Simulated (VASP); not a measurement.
# ZrS2 in VASP: further runs

ZrS2 is run at these levels: PBE+D3(BJ); tasks: single point.

Everything below comes from runs of VASP 6.6.1. Logs are shortened: lines on timing, memory, paths and dates and some standing lists are left out, and cuts for length are marked.

## Step 1: The cell of the first run

The cell holds a slab with vacuum, 6 atoms: a = 3.649 Å, b = 3.649 Å, c = 23.334 Å, α = 90.00°, β = 90.00°, γ = 120.00°.

## Step 2: Single point, PBE+D3(BJ)

INCAR

```
SYSTEM = ZrS2
ALGO = Normal
DIPOL = 0.5 0.5 0.407
EDIFF = 1E-6
ENCUT = 400
GGA = PE
GGA_COMPAT = .FALSE.
IDIPOL = 3
ISIF = 2
ISMEAR = 0
IVDW = 12
LASPH = .TRUE.
LCHARG = .FALSE.
LDIPOL = .TRUE.
LREAL = .FALSE.
LWAVE = .FALSE.
NBANDS = 33
NELM = 120
NELMDL = -8
PREC = Accurate
SIGMA = 0.05
```

KPOINTS

```
k-points
0
G
  9 9 1
  0 0 0
```

POSCAR

```
ZrS2
1.0
    3.6488385572      0.0000000000      0.0000000000
   -1.8244192786      3.1599868848      0.0000000000
    0.0000000000      0.0000000000     23.3343004398
S Zr
4 2
Direct
    0.6666666667      0.3333333333      0.1928491498
    0.3333333333      0.6666666667      0.3178646919
    0.3333333333      0.6666666667      0.4952859097
    0.0000000000      1.0000000000      0.6203014518
    0.0000000000      0.0000000000      0.2553569208
   -0.3333333333      0.3333333333      0.5577936807
```

Potentials or basis: VASP PAW PBE potentials, release 64 (S, Zr_sv).

Command:

```bash
> cat potpaw_PBE.64/S/POTCAR potpaw_PBE.64/Zr_sv/POTCAR > POTCAR
> mpirun -np 1 vasp_std > vasp.out
```

OUTCAR:

```text
SYSTEM = ZrS2
   EDIFF = 1E-6
   ENCUT = 400
   GGA = PE
   ISIF = 2
   ISMEAR = 0
   IVDW = 12
   LASPH = .TRUE.
   LREAL = .FALSE.
   NELM = 120
   NELMDL = -8
   PREC = Accurate
 IVDW          = 12

 ion  position               nearest neighbor table
   1  0.667  0.333  0.193-   5 2.56   5 2.56   5 2.56
   2  0.333  0.667  0.318-   5 2.56   5 2.56   5 2.56
   3  0.333  0.667  0.495-   6 2.56   6 2.56   6 2.56
   4  0.000  0.000  0.620-   6 2.56   6 2.56   6 2.56
   5  0.000  0.000  0.255-   1 2.56   1 2.56   1 2.56   2 2.56   2 2.56   2 2.56
   6  0.667  0.333  0.558-   3 2.56   3 2.56   3 2.56   4 2.56   4 2.56   4 2.56

  LATTYP: Found a hexagonal cell.
 ALAT       =     3.6488385572
 C/A-ratio  =     6.3949939341

  Lattice vectors:

 A1 = (   3.6488385572,   0.0000000000,   0.0000000000)
 A2 = (  -1.8244192786,   3.1599868848,   0.0000000000)
 A3 = (   0.0000000000,   0.0000000000,  23.3343004398)

Analysis of symmetry for initial positions (statically):
=====================================================================
 Subroutine PRICEL returns:
 Original cell was already a primitive cell.

 Routine SETGRP: Setting up the symmetry group for a
 hexagonal supercell.

 Subroutine GETGRP returns: Found 12 space group operations
 (whereof  6 operations were pure point group operations)
 out of a pool of 24 trial point group operations.

The static configuration has the point symmetry C_3v.
 The point group associated with its full space group is D_3d.

Analysis of symmetry for dynamics (positions and initial velocities):
=====================================================================
 Subroutine PRICEL returns:
 Original cell was already a primitive cell.

 Routine SETGRP: Setting up the symmetry group for a
 hexagonal supercell.

 Subroutine GETGRP returns: Found 12 space group operations
 (whereof  6 operations were pure point group operations)
 out of a pool of 24 trial point group operations.

The dynamic configuration has the point symmetry C_3v.
 The point group associated with its full space group is D_3d.

 Subroutine INISYM returns: Found 12 space group operations
 (whereof  6 operations are pure point group operations),
 and found     1 'primitive' translations

----------------------------------------------------------------------------------------

                                     Primitive cell

  volume of cell :     269.0511

  direct lattice vectors                    reciprocal lattice vectors
     3.648838557  0.000000000  0.000000000     0.274059810  0.158228505  0.000000000
    -1.824419279  3.159986885  0.000000000     0.000000000  0.316457010  0.000000000
     0.000000000  0.000000000 23.334300440     0.000000000  0.000000000  0.042855367

  length of vectors
     3.648838557  3.648838557 23.334300440     0.316457010  0.316457010  0.042855367

  position of ions in fractional coordinates (direct lattice)
     0.666666667  0.333333333  0.192849150
     0.333333333  0.666666667  0.317864692
     0.333333333  0.666666667  0.495285910
     0.000000000  0.000000000  0.620301452
     0.000000000  0.000000000  0.255356921
     0.666666667  0.333333333  0.557793681

  ion indices of the primitive-cell ions
   primitive index   ion index
                 1           1
                 2           2
                 3           3
                 4           4
                 5           5
                 6           6

----------------------------------------------------------------------------------------

 KPOINTS: k-points

Automatic generation of k-mesh.
 Grid dimensions read from file:
 generate k-points for:    9    9    1

 Generating k-lattice:

  Cartesian coordinates                     Fractional coordinates (reciprocal lattice)
     0.030451090  0.017580945  0.000000000     0.111111111  0.000000000  0.000000000
     0.000000000  0.035161890  0.000000000     0.000000000  0.111111111  0.000000000
     0.000000000  0.000000000  0.042855367     0.000000000  0.000000000  1.000000000

  Length of vectors
     0.035161890  0.035161890  0.042855367

  Shift w.r.t. Gamma in fractional coordinates (k-lattice)
     0.000000000  0.000000000  0.000000000

 Subroutine IBZKPT returns following result:
 ===========================================

 Found     12 irreducible k-points:

 Following reciprocal coordinates:
            Coordinates               Weight
  0.000000  0.000000  0.000000      1.000000
  0.111111 -0.000000  0.000000      6.000000
  0.222222 -0.000000  0.000000      6.000000
  0.333333  0.000000  0.000000      6.000000
  0.444444 -0.000000  0.000000      6.000000
  0.111111  0.111111  0.000000      6.000000
  0.222222  0.111111  0.000000     12.000000
  0.333333  0.111111  0.000000     12.000000
  0.444444  0.111111  0.000000      6.000000
  0.222222  0.222222  0.000000      6.000000
  0.333333  0.222222  0.000000     12.000000
  0.333333  0.333333  0.000000      2.000000
   k-points           NKPTS =     12   k-points in BZ     NKDIM =     12   number of bands    NBANDS=     33
   number of dos      NEDOS =    301   number of ions     NIONS =      6
   total plane-waves  NPLWV =  92160
   dimension x,y,z NGX =    24 NGY =   24 NGZ =  160
   dimension x,y,z NGXF=    48 NGYF=   48 NGZF=  320
   ions per type =               4   2
   NGX,Y,Z   is equivalent  to a cutoff of  10.93, 10.93, 11.40 a.u.
   NGXF,Y,Z  is equivalent  to a cutoff of  21.87, 21.87, 22.80 a.u.
 SYSTEM =  ZrS2
   PREC   = accura    normal or accurate (medium, high low for compatibility)
   ISTART =      0    job   : 0-new  1-cont  2-samecut
   ICHARG =      2    charge: 1-file 2-atom 10-const
   ISPIN  =      1    spin polarized calculation?
   LNONCOLLINEAR =      F non collinear calculations
   LSORBIT =      F    spin-orbit coupling
   LASPH  =      T    aspherical Exc in radial PAW
   ENCUT  =  400.0 eV  29.40 Ry    5.42 a.u.   5.95  5.95 38.05*2*pi/ulx,y,z
   NELM   =    120;   NELMIN=  2; NELMDL= -8     # of ELM steps
   EDIFF  = 0.1E-05   stopping-criterion for ELM
   LREAL  =      F    real-space projection
[... 7 lines left out ...]
   TEBEG  =    0.0;   TEEND  =   0.0 temperature during run
   PSTRESS=    0.0 pullay stress
   NELECT =      48.0000    total number of electrons
   NUPDOWN=      -1.0000    fix difference up-down
   EMIN   =  10.00;   EMAX   =-10.00  energy-range for DOS
   EFERMI =   0.00;   METHOD = LEGACY
   ISMEAR =     0;   SIGMA  =   0.05  broadening in eV -4-tet -1-fermi 0-gaus
   EFERMI_NEDOS =   21; number of points for ismear=-14 and -15
   IALGO  =     38    algorithm
   IMIX   =      4    mixing-type and parameters
     AMIX     =   0.40;   BMIX     =  1.00
     AMIX_MAG =   1.60;   BMIX_MAG =  1.00
  volume/ion in A,a.u.               =      44.84       302.61
  Fermi-wavevector in a.u.,A,eV,Ry     =   0.921603  1.741576 11.556126  0.849351
  Thomas-Fermi vector in A             =   2.047037
   LORBIT       =      0    0 simple, 1 ext, 2 COOP (PROOUT), +10 PAW based schemes
   GGA     = PE    functional components
   LHFCALC =     F    Hartree Fock is set to
   AEXX    =    0.0000 exact exchange contribution
   IVDW    =    12    specifies the selected vdW correction
   LEPSILON=     F    determine dielectric tensor
   LRPA    =     F    only Hartree local field effects (RPA)
 non-spin polarized calculation
 Gauss-broadening in eV      SIGMA  =   0.05
  energy-cutoff  :      400.00
  volume of cell :      269.05
 maximum number of plane-waves:      4938
 NGX is ok and might be reduce to    24

 dipolmoment           0.000000      0.000000      0.000007 electrons x Angstroem

 number of electron      48.0000013 magnetization

 dipolmoment           0.000000      0.000000     -0.000000 electrons x Angstroem

 Free energy of the ion-electron system (eV)
  ---------------------------------------------------
  ext. energy  EPLUGINS =         0.00000000
  ---------------------------------------------------
  free energy    TOTEN  =       -42.85824197 eV

  energy without entropy =      -42.85824197  energy(sigma->0) =      -42.85824197

 E-fermi :  -0.4852     XC(G=0):  -5.3810

 val. band max:       -0.8635546920   @ k =   0.0000   0.0000   0.0000
 cond. band min:       0.2310854903   @ k =   0.4444  -0.0000   0.0000
 fundamental gap:      1.0946401823
 Fermi energy:        -0.4851714502

 k-point     1 :       0.0000    0.0000    0.0000
  band No.  band energies     occupation
      1     -49.7259      2.00000
      2     -49.7259      2.00000
      3     -27.7936      2.00000
      4     -27.7936      2.00000
      5     -27.6338      2.00000
      6     -27.6338      2.00000
[... 25 lines left out ...]
     32       4.3609      0.00000
     33       4.4065      0.00000

 k-point     2 :       0.1111   -0.0000    0.0000
  band No.  band energies     occupation
      1     -49.7235      2.00000
      2     -49.7235      2.00000
      3     -27.7865      2.00000
      4     -27.7865      2.00000
      5     -27.6667      2.00000
      6     -27.6667      2.00000
[... 25 lines left out ...]
     32       3.8994      0.00000
     33       4.2822      0.00000
[... 322 lines left out ...]
     32       4.1050      0.00000
     33       5.1233      0.00000

 k-point    12 :       0.3333    0.3333    0.0000
  band No.  band energies     occupation
      1     -49.7031      2.00000
      2     -49.7031      2.00000
      3     -27.8222      2.00000
      4     -27.8222      2.00000
      5     -27.8222      2.00000
      6     -27.8222      2.00000
[... 25 lines left out ...]
     32       4.4828      0.00000
     33       4.4970      0.00000

------------------------ aborting loop because EDIFF is reached ----------------------------------------

 vacuum level on the upper side and lower side of the slab       (xc-potential included)        -0.158        -0.159

 Edisp (eV)   -1.60762

 E8    (eV) :    -0.7057

  FORCE on cell =-STRESS in cart. coord.  units (eV):
  Direction    XX          YY          ZZ          XY          YZ          ZX
  --------------------------------------------------------------------------------------
  -------------------------------------------------------------------------------------
  Total      -0.21254    -0.21254    -0.54012     0.00000     0.00000     0.00000
  in kB      -1.26568    -1.26568    -3.21635     0.00000     0.00000     0.00000
  external pressure =       -1.92 kB  Pullay stress =        0.00 kB

 VOLUME and BASIS-vectors are now :
 -----------------------------------------------------------------------------
  energy-cutoff  :      400.00
  volume of cell :      269.05
      direct lattice vectors                 reciprocal lattice vectors
     3.648838557  0.000000000  0.000000000     0.274059810  0.158228505  0.000000000
    -1.824419279  3.159986885  0.000000000     0.000000000  0.316457010  0.000000000
     0.000000000  0.000000000 23.334300440     0.000000000  0.000000000  0.042855367

 POSITION                                       TOTAL-FORCE (eV/Angst)
 -----------------------------------------------------------------------------------
      1.82442      1.05333      4.50000         0.000000      0.000000     -0.004024
     -0.00000      2.10666      7.41715        -0.000000     -0.000000      0.058613
     -0.00000      2.10666     11.55715         0.000000     -0.000000     -0.058613
      0.00000      0.00000     14.47430        -0.000000      0.000000      0.004024
      0.00000      0.00000      5.95858         0.000000      0.000000      0.032206
      1.82442      1.05333     13.01573        -0.000000      0.000000     -0.032206
 -----------------------------------------------------------------------------------
    total drift:                               -0.000000      0.000000     -0.000016

  FREE ENERGIE OF THE ION-ELECTRON SYSTEM (eV)
  ---------------------------------------------------
  free  energy   TOTEN  =       -44.4658653366 eV

  energy  without entropy=      -44.4658653366  energy(sigma->0) =      -44.46586534

 vacuum level on the upper side and lower side of the slab         5.429         5.429
```

Run time: 2.7 min. Hardware: 1 thread of Intel Xeon (Emerald Rapids), shared host; peak memory 0.32 GiB.

What came out:

```
Free energy                : -44.4659 eV
Largest force              : 0.059 eV/Å
Band gap on the k mesh     : 1.09 eV (least direct gap 1.68 eV)
Dispersion energy per atom : -0.268 eV
```

Forces on the atoms (eV/Å):
```
S    0.000  0.000 -0.004
S    0.000  0.000  0.059
S    0.000  0.000 -0.059
S    0.000  0.000  0.004
Zr   0.000  0.000  0.032
Zr   0.000  0.000 -0.032
```

## Step 3: Single point, PBE+D3(BJ) (layers slid over each other)

INCAR

```
PREC     = Accurate       # precision mode
ENCUT    = 400            # plane-wave cutoff, eV
EDIFF    = 1E-6           # SCF threshold, eV
ISMEAR   = 0              # smearing method
SIGMA    = 0.05           # smearing width, eV
LREAL    = F              # projectors in reciprocal space
LASPH    = T              # aspherical terms in the spheres
NELM     = 120            # most SCF steps
ALGO     = Normal         # electronic algorithm
ISIF     = 2              # what is computed and relaxed
LWAVE    = F              # write WAVECAR
LCHARG   = F              # write CHGCAR
LDIPOL   = T            
IDIPOL   = 3            
DIPOL    = 0.5 0.5 0.392
GGA      = PE             # functional
IVDW     = 12             # dispersion correction
NBANDS   = 33             # bands
GGA_COMPAT= F            
NELMDL   = -8
```

KPOINTS

```
Automatic mesh
0
Gamma
  9 9 1
```

POSCAR

```
ZrS2
1.0
    3.6488385572      0.0000000000      0.0000000000
   -1.8244192786      3.1599868848      0.0000000000
    0.0000000000      0.0000000000     23.3343004398
S Zr
4 2
Direct
    0.6666666667      0.3333333333      0.1928491498
    0.3333333333      0.6666666667      0.3178646919
    1.0000000000      0.0000000000      0.4661442604
    0.6666666667      0.3333333333      0.5911598025
    0.0000000000      0.0000000000      0.2553569208
    0.3333333333     -0.3333333333      0.5286520314
```

Potentials or basis: VASP PAW PBE potentials, release 64 (S, Zr_sv).

Command:

```bash
> cat potpaw_PBE.64/S/POTCAR potpaw_PBE.64/Zr_sv/POTCAR > POTCAR
> mpirun -np 1 vasp_std > vasp.out
```

Run time: 1.7 min. Hardware: 1 thread of Intel Xeon 8481C, shared host; peak memory 0.32 GiB.

The run converged. Its results:

* Free energy: -44.5391 eV
* Largest force: 0.063 eV/Å
* Band gap on the k mesh: 1.04 eV (least direct gap 1.67 eV)
* Dispersion energy per atom: -0.281 eV

Forces in eV/Å, atoms in the order of the input:
```
S    0.000  0.000 -0.001
S    0.000  0.000  0.063
S    0.000  0.000 -0.063
S    0.000  0.000  0.001
Zr   0.000  0.000  0.045
Zr   0.000  0.000 -0.045
```

Levels at points of the mesh, in eV from the valence-band top:
```csv
k point,band 20,band 21,band 22,band 23,band 24,band 25,band 26,band 27,band 28,band 29
"(0.00, 0.00, 0.00)",-0.58,-0.03,-0.03,0.00,0.00,1.67,1.67,1.68,1.68,2.51
```

Caveat: the cell differs from its parent crystal (layers slid over each other).
